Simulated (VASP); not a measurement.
# Cd3CuO (P1) in VASP: single point with PBE

Aim: the single point of Cd3CuO with PBE.

Program: VASP 6.6.1. These are calculated values, not measurements. Logs are shortened: lines on timing, memory, paths and dates and some standing lists are left out, and cuts for length are marked.

## (1) The cell of the first run

The typed cell holds 10 atoms: a = 3.180 Å, b = 6.386 Å, c = 8.470 Å, α = 89.98°, β = 89.98°, γ = 90.00°.

## (2) Single point, PBE

Contents of INCAR:

```
SYSTEM = Cd3CuO
  PREC = Accurate
  ENCUT = 600
  EDIFF = 1E-6
  ISMEAR = 0
  SIGMA = 0.2
  LREAL = .FALSE.
  LASPH = .TRUE.
  NELM = 120
  ALGO = Normal
  ISIF = 2
  LWAVE = .FALSE.
  LCHARG = .FALSE.
  GGA = PE
  NBANDS = 64
  GGA_COMPAT = .FALSE.
```

Contents of KPOINTS:

```
Automatic mesh
0
G
  8 4 4
  0 0 0
```

Contents of POSCAR:

```
Cd3CuO
1.0
    3.1802529884     -0.0000933540     -0.0003248305
   -0.0001950066      6.3859742077     -0.0005591618
    0.0037212045      0.0038720050      8.4697934803
Cd Cu O
6 2 2
Direct
    0.5009653523      0.2617227184      0.4198173721
    0.4994339854      0.7379845521      0.4191270244
   -0.0001587431      1.0004834792      0.0763722815
   -0.0000143920      0.4999184358      0.0562247939
    1.0000714651      0.5000995770      0.6850985529
    1.0001486927      0.9994862093      0.6462927164
    0.5000388764      0.2149613681      0.8522482233
    0.4997939441      0.7848135508      0.8527225972
    0.5012588049      0.2541282722      0.1566908449
    0.4984620142      0.7464018372      0.1558084335
```

Potentials or basis: VASP PAW PBE potentials, release 64 (Cd, Cu, O).

The run is started by

```console
cat potpaw_PBE.64/Cd/POTCAR potpaw_PBE.64/Cu/POTCAR potpaw_PBE.64/O/POTCAR > POTCAR
mpirun -np 1 vasp_std > vasp.out
```

OUTCAR:

```text
SYSTEM = Cd3CuO
   PREC = Accurate
   ENCUT = 600
   EDIFF = 1E-6
   ISMEAR = 0
   LREAL = .FALSE.
   LASPH = .TRUE.
   NELM = 120
   ISIF = 2
   GGA = PE

 ion  position               nearest neighbor table
   1  0.501  0.262  0.420-   9 2.23   6 3.00   6 3.00   2 3.04   5 3.14   5 3.15   2 3.34   3 3.71
                             3 3.71   4 3.78
   2  0.499  0.738  0.419-  10 2.23   6 3.00   6 3.01   1 3.04   5 3.15   5 3.15   1 3.34   3 3.71
                             3 3.71   4 3.78   4 3.78
   3  1.000  0.000  0.076-  10 2.37   9 2.37  10 2.37   9 2.37   7 2.83   7 2.83   8 2.83   8 2.83
                             4 3.19   4 3.20   6 3.64   2 3.71   1 3.71   2 3.71   1 3.71
   4  1.000  0.500  0.056-   9 2.39  10 2.39   9 2.39  10 2.39   8 2.97   8 2.97   7 2.97   7 2.97
                             5 3.14   3 3.19   3 3.20   2 3.78   2 3.78   1 3.78
   5  0.000  0.500  0.685-   7 2.80   7 2.80   8 2.80   8 2.80   4 3.14   1 3.14   2 3.15   1 3.15
                             2 3.15   6 3.21   6 3.21
   6  0.000  0.999  0.646-   8 2.73   8 2.73   7 2.73   7 2.73   1 3.00   2 3.00   1 3.00   2 3.01
                             5 3.21   5 3.21   3 3.64
   7  0.500  0.215  0.852-   6 2.73   6 2.73   8 2.75   5 2.80   5 2.80   3 2.83   3 2.83   4 2.97
                             4 2.97
   8  0.500  0.785  0.853-   6 2.73   6 2.73   7 2.75   5 2.80   5 2.80   3 2.83   3 2.83   4 2.97
                             4 2.97
   9  0.501  0.254  0.157-   1 2.23   3 2.37   3 2.37   4 2.39   4 2.39
  10  0.498  0.746  0.156-   2 2.23   3 2.37   3 2.37   4 2.39   4 2.39

  LATTYP: Found a triclinic cell.
 ALAT       =     9.0461745560
 B/A-ratio  =     0.3515577758
 C/A-ratio  =     0.7059309099
 COS(alpha) =     0.0000598820
 COS(beta)  =     0.0003670843
 COS(gamma) =     0.3512420636

  Lattice vectors:

 A1 = (   3.1765317839,  -0.0039653590,  -8.4701183108)
 A2 = (   3.1802529884,  -0.0000933540,  -0.0003248305)
 A3 = (   0.0001950066,  -6.3859742077,   0.0005591618)

Analysis of symmetry for initial positions (statically):
=====================================================================
 Subroutine PRICEL returns:
 Original cell was already a primitive cell.

 Routine SETGRP: Setting up the symmetry group for a
 triclinic supercell.

 Subroutine GETGRP returns: Found  1 space group operations
 (whereof  1 operations were pure point group operations)
 out of a pool of  2 trial point group operations.

The static configuration has the point symmetry C_1 .

Analysis of symmetry for dynamics (positions and initial velocities):
=====================================================================
 Subroutine PRICEL returns:
 Original cell was already a primitive cell.

 Routine SETGRP: Setting up the symmetry group for a
 triclinic supercell.

 Subroutine GETGRP returns: Found  1 space group operations
 (whereof  1 operations were pure point group operations)
 out of a pool of  2 trial point group operations.

The dynamic configuration has the point symmetry C_1 .

 Subroutine INISYM returns: Found  1 space group operations
 (whereof  1 operations are pure point group operations),
 and found     1 'primitive' translations

----------------------------------------------------------------------------------------

                                     Primitive cell

  volume of cell :     172.0132

  direct lattice vectors                    reciprocal lattice vectors
     3.180252988 -0.000093354 -0.000324831     0.314440379  0.000009590 -0.000138154
    -0.000195007  6.385974208 -0.000559162     0.000004589  0.156593173 -0.000071589
     0.003721204  0.003872005  8.469793480     0.000012060  0.000010338  0.118066623

  length of vectors
     3.180253006  6.385974235  8.469795183     0.314440410  0.156593189  0.118066624

  position of ions in fractional coordinates (direct lattice)
     0.500965352  0.261722718  0.419817372
     0.499433985  0.737984552  0.419127024
     0.999841257  0.000483479  0.076372281
     0.999985608  0.499918436  0.056224794
     0.000071465  0.500099577  0.685098553
     0.000148693  0.999486209  0.646292716
     0.500038876  0.214961368  0.852248223
     0.499793944  0.784813551  0.852722597
     0.501258805  0.254128272  0.156690845
     0.498462014  0.746401837  0.155808433

  ion indices of the primitive-cell ions
   primitive index   ion index
                 1           1
                 2           2
                 3           3
                 4           4
                 5           5
                 6           6
                 7           7
                 8           8
                 9           9
                10          10

----------------------------------------------------------------------------------------

 KPOINTS: Automatic mesh

Automatic generation of k-mesh.
 Grid dimensions read from file:
 generate k-points for:    8    4    4

 Generating k-lattice:

  Cartesian coordinates                     Fractional coordinates (reciprocal lattice)
     0.039305047  0.000001199 -0.000017269     0.125000000  0.000000000 -0.000000000
     0.000001147  0.039148293 -0.000017897    -0.000000000  0.250000000 -0.000000000
     0.000003015  0.000002585  0.029516656    -0.000000000 -0.000000000  0.250000000

  Length of vectors
     0.039305051  0.039148297  0.029516656

  Shift w.r.t. Gamma in fractional coordinates (k-lattice)
     0.000000000  0.000000000  0.000000000

 Subroutine IBZKPT returns following result:
 ===========================================

 Found     68 irreducible k-points:

 Following reciprocal coordinates:
            Coordinates               Weight
  0.000000  0.000000  0.000000      1.000000
  0.125000  0.000000 -0.000000      2.000000
  0.250000  0.000000 -0.000000      2.000000
  0.375000  0.000000  0.000000      2.000000
  0.500000  0.000000 -0.000000      1.000000
 -0.000000  0.250000  0.000000      2.000000
[... 16 lines left out ...]
  0.500000  0.000000  0.250000      2.000000
 -0.375000 -0.000000  0.250000      2.000000
 [... further k-points ...]
   k-points           NKPTS =     68   k-points in BZ     NKDIM =     68   number of bands    NBANDS=     64
   number of dos      NEDOS =    301   number of ions     NIONS =     10
   total plane-waves  NPLWV = 105840
   dimension x,y,z NGX =    28 NGY =   54 NGZ =   70
   dimension x,y,z NGXF=    56 NGYF=  108 NGZF=  140
   ions per type =               6   2   2
   NGX,Y,Z   is equivalent  to a cutoff of  14.64, 14.06, 13.74 a.u.
   NGXF,Y,Z  is equivalent  to a cutoff of  29.27, 28.12, 27.48 a.u.
 SYSTEM =  Cd3CuO
   PREC   = accura    normal or accurate (medium, high low for compatibility)
   ISTART =      0    job   : 0-new  1-cont  2-samecut
   ICHARG =      2    charge: 1-file 2-atom 10-const
   ISPIN  =      1    spin polarized calculation?
   LNONCOLLINEAR =      F non collinear calculations
   LSORBIT =      F    spin-orbit coupling
   LASPH  =      T    aspherical Exc in radial PAW
   ENCUT  =  600.0 eV  44.10 Ry    6.64 a.u.   6.35 12.75 16.92*2*pi/ulx,y,z
   NELM   =    120;   NELMIN=  2; NELMDL= -5     # of ELM steps
   EDIFF  = 0.1E-05   stopping-criterion for ELM
   LREAL  =      F    real-space projection
[... 7 lines left out ...]
   TEBEG  =    0.0;   TEEND  =   0.0 temperature during run
   PSTRESS=    0.0 pullay stress
   NELECT =     106.0000    total number of electrons
   NUPDOWN=      -1.0000    fix difference up-down
   EMIN   =  10.00;   EMAX   =-10.00  energy-range for DOS
   EFERMI =   0.00;   METHOD = LEGACY
   ISMEAR =     0;   SIGMA  =   0.20  broadening in eV -4-tet -1-fermi 0-gaus
   EFERMI_NEDOS =   21; number of points for ismear=-14 and -15
   IALGO  =     38    algorithm
   IMIX   =      4    mixing-type and parameters
     AMIX     =   0.40;   BMIX     =  1.00
     AMIX_MAG =   1.60;   BMIX_MAG =  1.00
  volume/ion in A,a.u.               =      17.20       116.08
  Fermi-wavevector in a.u.,A,eV,Ry     =   1.393123  2.632621 26.406086  1.940793
  Thomas-Fermi vector in A             =   2.516800
   LORBIT       =      0    0 simple, 1 ext, 2 COOP (PROOUT), +10 PAW based schemes
   GGA     = PE    functional components
   LHFCALC =     F    Hartree Fock is set to
   AEXX    =    0.0000 exact exchange contribution
   IVDW    =     0    specifies the selected vdW correction
   LEPSILON=     F    determine dielectric tensor
   LRPA    =     F    only Hartree local field effects (RPA)
 non-spin polarized calculation
 Gauss-broadening in eV      SIGMA  =   0.20
  energy-cutoff  :      600.00
  volume of cell :      172.01
 maximum number of plane-waves:      5772
 NGX is ok and might be reduce to    28

 number of electron     105.9999993 magnetization

 Free energy of the ion-electron system (eV)
  ---------------------------------------------------
  ext. energy  EPLUGINS =         0.00000000
  ---------------------------------------------------
  free energy    TOTEN  =       -24.37014471 eV

  energy without entropy =      -24.31264988  energy(sigma->0) =      -24.34139729

 E-fermi :   3.3616     XC(G=0): -11.1570

 val. band max:        3.3514788447   @ k =   0.3750   0.5000   0.5000
 cond. band min:       3.3880643757   @ k =   0.3750   0.2500   0.0000
 fundamental gap:      0.0365855309
 Fermi energy:         3.3615774231

 k-point     1 :       0.0000    0.0000    0.0000
  band No.  band energies     occupation
      1     -14.9565      2.00000
      2     -14.5951      2.00000
      3      -6.2055      2.00000
      4      -6.0552      2.00000
      5      -6.0199      2.00000
      6      -5.9636      2.00000
[... 56 lines left out ...]
     63      10.7165      0.00000
     64      11.0224      0.00000

 k-point     2 :       0.1250    0.0000   -0.0000
  band No.  band energies     occupation
      1     -14.9054      2.00000
      2     -14.5809      2.00000
      3      -6.1399      2.00000
      4      -5.9937      2.00000
      5      -5.9853      2.00000
      6      -5.8890      2.00000
[... 56 lines left out ...]
     63      10.5210      0.00000
     64      10.6505      0.00000

 k-point     3 :       0.2500    0.0000   -0.0000
  band No.  band energies     occupation
      1     -14.7785      2.00000
      2     -14.5467      2.00000
      3      -6.0627      2.00000
      4      -5.9903      2.00000
      5      -5.9235      2.00000
      6      -5.8957      2.00000
[... 1396 lines left out ...]
     63       7.8077      0.00000
     64       8.8457      0.00000

 k-point    24 :      -0.3750   -0.0000    0.2500
  band No.  band energies     occupation
      1     -14.6463      2.00000
      2     -14.5125      2.00000
      3      -6.1124      2.00000
      4      -6.0914      2.00000
      5      -6.0083      2.00000
      6      -5.9729      2.00000
[... 56 lines left out ...]
     63       8.1193      0.00000
     64       8.4652      0.00000

 [... further k-points ...]

------------------------ aborting loop because EDIFF is reached ----------------------------------------

  FORCE on cell =-STRESS in cart. coord.  units (eV):
  Direction    XX          YY          ZZ          XY          YZ          ZX
  --------------------------------------------------------------------------------------
  -------------------------------------------------------------------------------------
  Total        0.5406853      0.5263828      0.5194713     -0.0073866     -0.0115121     -0.0076538
  in kB        5.0360898      4.9028722      4.8384965     -0.0688009     -0.1072267     -0.0712894
  external PRESSURE =       4.9258195 kB  Pullay stress =       0.0000000 kB

 VOLUME and BASIS-vectors are now :
 -----------------------------------------------------------------------------
  energy-cutoff  :      600.00
  volume of cell :      172.01
      direct lattice vectors                 reciprocal lattice vectors
     3.180252988 -0.000093354 -0.000324831     0.314440379  0.000009590 -0.000138154
    -0.000195007  6.385974208 -0.000559162     0.000004589  0.156593173 -0.000071589
     0.003721204  0.003872005  8.469793480     0.000012060  0.000010338  0.118066623

 POSITION                                       TOTAL-FORCE (eV/Angst)
 -----------------------------------------------------------------------------------
      1.59471      1.67293      3.55546        -0.001059      0.004875      0.060276
      1.58974      4.71433      3.54934         0.000985     -0.003185      0.060081
      3.18003      0.00329      0.64653         0.000465      0.000269     -0.026836
      3.18032      3.19259      0.47561        -0.000619     -0.001185     -0.027686
      0.00268      3.19628      5.80236        -0.000267     -0.000104     -0.009353
      0.00268      6.38520      5.47341        -0.000987      0.000520     -0.015846
      1.59338      1.37599      7.21808        -0.000015      0.007103      0.019445
      1.59249      5.01505      7.22178         0.001012     -0.005409      0.023814
      1.59466      1.62342      1.32683        -0.004778      0.003970     -0.042701
      1.58567      4.76706      1.31909         0.005264     -0.006855     -0.041195
 -----------------------------------------------------------------------------------
    total drift:                                0.000025     -0.000128      0.000210

  FREE ENERGIE OF THE ION-ELECTRON SYSTEM (eV)
  ---------------------------------------------------
  free  energy   TOTEN  =       -24.3701447073 eV

  energy  without entropy=      -24.3126498804  energy(sigma->0) =      -24.34139729
```

Wall time 18 min (1 thread of AMD EPYC 9755, shared host); peak memory 0.79 GiB.

What came out:

| Item | Value |
| --- | --- |
| Free energy | -24.3701 eV |
| Pressure | 0.5 GPa |
| Largest force | 0.060 eV/Å |
| Band gap on the k mesh | zero (bands 53 and 54 overlap by 3.17 eV) |

Forces on the atoms (eV/Å):
```
Cd  -0.001  0.005  0.060
Cd   0.001 -0.003  0.060
Cd   0.000  0.000 -0.027
Cd  -0.001 -0.001 -0.028
Cd   0.000  0.000 -0.009
Cd  -0.001  0.001 -0.016
Cu   0.000  0.007  0.019
Cu   0.001 -0.005  0.024
O   -0.005  0.004 -0.043
O    0.005 -0.007 -0.041
```

The gap in the log of VASP goes by the Fermi energy; the results here count the filled bands.